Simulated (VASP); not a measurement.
A run of VASP 6.6.1:

The input INCAR:

```
SYSTEM = V
PREC     = Accurate       ! precision mode
ENCUT    = 500            ! plane-wave cutoff, eV
EDIFF    = 1E-7           ! SCF threshold, eV
ISMEAR   = 0              ! smearing method
SIGMA    = 0.1            ! smearing width, eV
LREAL    = .False.        ! projectors in reciprocal space
LASPH    = .True.         ! aspherical terms in the spheres
NELM     = 120            ! most SCF steps
ALGO     = Normal         ! electronic algorithm
ISIF     = 3              ! what is computed and relaxed
LWAVE    = .False.        ! write WAVECAR
LCHARG   = .False.        ! write CHGCAR
GGA      = CA             ! functional
IBRION   = 2              ! ionic algorithm
NSW      = 100            ! ionic steps
EDIFFG   = -0.05          ! ionic threshold
GGA_COMPAT= .False.      
NELMIN   = 4
```

Contents of KPOINTS:

```
Automatic mesh
0
Gamma
  10 10 10
  0 0 0
```

POSCAR

```
V
1.0
   -1.4911995900      1.4911995900      1.4911995900
    1.4911995900     -1.4911995900      1.4911995900
    1.4911995900      1.4911995900     -1.4911995900
V
1
Direct
    0.0000000000      0.0000000000      0.0000000000
```

Potentials or basis: VASP PAW LDA potentials, release 64 (V_sv).

Run with:

```sh
$ cat potpaw_LDA.64/V_sv/POTCAR > POTCAR
$ mpirun -np 1 vasp_std > vasp.out
```

Hardware: 1 thread of Intel(R) Xeon(R) Processor (Emerald Rapids), on a shared host.

Question: How long does it take, and how much memory?

Answer: Run time: 11 s on 1 thread of Intel(R) Xeon(R) Processor (Emerald Rapids) (shared host), peak memory 0.12 GiB. Counts: scf iterations 28, k points 47, ion steps 3.
